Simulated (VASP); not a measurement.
# TiN: relaxation of cell and atoms with r2SCAN

Crystal: TiN.

```
Ti N
1.0
     0.00000    2.09405    2.09405
     2.09405    0.00000    2.09405
     2.09405    2.09405    0.00000
Ti N
1 1
Cartesian
  0.0000 0.0000 0.0000
  2.0940 2.0940 2.0940
```

```json
{
  "Program": "VASP 6.6.1",
  "Task": "relaxation of cell and atoms",
  "Functional": "r2SCAN",
  "Potentials or basis": "VASP PAW PBE potentials, release 64 (Ti_sv, N)",
  "Cutoff": "600 eV",
  "k mesh": "16 × 16 × 16",
  "Occupations": "gaussian, width 0.1 eV",
  "Spin": "no spin polarisation",
  "Target pressure": "11 GPa",
  "Dipole correction": "no",
  "Further INCAR settings": "ALGO = Normal; EDIFF = 1e-07; IBRION = 2; EDIFFG = -0.005; NSW = 80; ISIF = 3"
}
```

| Property | Result |
| --- | --- |
| Relaxed volume | 9.20 Å³/atom |
| Relaxed cell | a = 2.964 Å, b = 2.964 Å, c = 2.964 Å, α = 60.00°, β = 60.00°, γ = 60.00° |
| Space group after relaxing (to 0.1 Å) | Fm-3m (No. 225) |
| Energy change on relaxing (the run minimises the enthalpy) | -1.5 meV/atom |
| Ionic steps | 3 |
| Pressure after relaxing | 11.0 GPa |
| Band gap on the k mesh | zero (an odd number of electrons rules out a gap without spin polarisation) |

The path:
```
step  energy change (eV)  largest force (eV/Å)  pressure (GPa)  volume (Å³)
   1              0.0000                0.0000           11.78        18.36
   2             -0.0080                0.0000            9.61        18.48
   3             -0.0030                0.0000           11.00        18.41
```

Final structure:
```
Ti N
1.0
     0.00000    2.09564    2.09564
     2.09564    0.00000    2.09564
     2.09564    2.09564    0.00000
Ti N
1 1
Direct
  0.00000 0.00000 0.00000
  0.50000 0.50000 0.50000
```

Levels at points of the mesh, in eV from the Fermi level:
```
           k point  band 5  band 6  band 7  band 8  band 9  band 10  band 11  band 12
(0.00, 0.00, 0.00)  -18.49   -2.44   -2.44   -2.44   -0.66    -0.66    -0.66     0.61
(0.50, 0.00, 0.00)  -15.90   -8.75   -6.12   -6.12    1.83     1.83     2.57     6.22
(0.50, 0.50, 0.00)  -17.13   -6.37   -3.68   -3.68   -3.26     1.75     2.57     2.57
```

It took 4.2 min on 1 thread of Intel(R) Xeon(R) Platinum 8259CL CPU @ 2.50GHz (Skylake/Cascade Lake) (shared host), peak memory 0.18 GiB.

Caveat: the cell is relaxed towards a set pressure, so the run minimises the enthalpy, not the energy; the PAW data sets were made with another functional, which shifts forces and pressure a little; an odd number of electrons without spin polarisation forces a metal; a magnetic or distorted state may lie lower.
